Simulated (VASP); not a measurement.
Set up this calculation in VASP 6.6.1, as the native input.

```
Task                   : single point
Functional             : PBE
Potentials or basis    : VASP PAW PBE potentials, release 64 (Be, Te)
Cutoff                 : 520 eV
k mesh                 : 8 × 8 × 8
Occupations            : fermi-dirac, width 0.02 eV
Spin                   : no spin polarisation
Dipole correction      : no
Further INCAR settings : ALGO = Normal; EDIFF = 1e-06; NBANDS = 11
```

The structure of BeTe lies in POSCAR:

```
BeTe
1.0
    0.1051982663      2.8206769467      2.8206769467
    2.8206769467      0.1051982663      2.8206769467
    2.8206769467      2.8206769467      0.1051982663
Be Te
1 1
Direct
    0.0023134397      0.0023134397      0.0023134397
    0.2476865603      0.2476865603      0.2476865603
```

This cell differs from its parent crystal: epitaxial 111 strain -4.0%.

One way to write it, as run:

INCAR

```
ALGO = Normal ; EDIFF = 1E-6
ENCUT = 520 ; GGA = PE
ISIF = 2 ; ISMEAR = -1
LASPH = T ; LCHARG = T
LELF = T ; LREAL = F
LVHAR = T ; LWAVE = F
NBANDS = 11 ; NELM = 60
PREC = Accurate ; SIGMA = 0.02
```

KPOINTS

```
k-points
0
Gamma
  8 8 8
```

Potentials or basis: VASP PAW PBE potentials, release 64 (Be, Te).

Command:

```sh
$ cat potpaw_PBE.64/Be/POTCAR potpaw_PBE.64/Te/POTCAR > POTCAR
$ mpirun -np 1 vasp_std > vasp.out
```

It gave:

```json
{"Pressure": "4.8 GPa", "Largest force": "0.021 eV/Å", "Band gap on the k mesh": "1.57 eV (least direct gap 2.80 eV)"}
```

Caveat: the cell differs from its parent crystal (epitaxial 111 strain -4.0%); the cell stands under pressure; spin-orbit coupling is left out, which moves the levels of the heavy elements.

Run time: 16 s on 1 thread of Intel(R) Xeon(R) Platinum 8559C (Emerald Rapids) (shared host), peak memory 0.18 GiB.
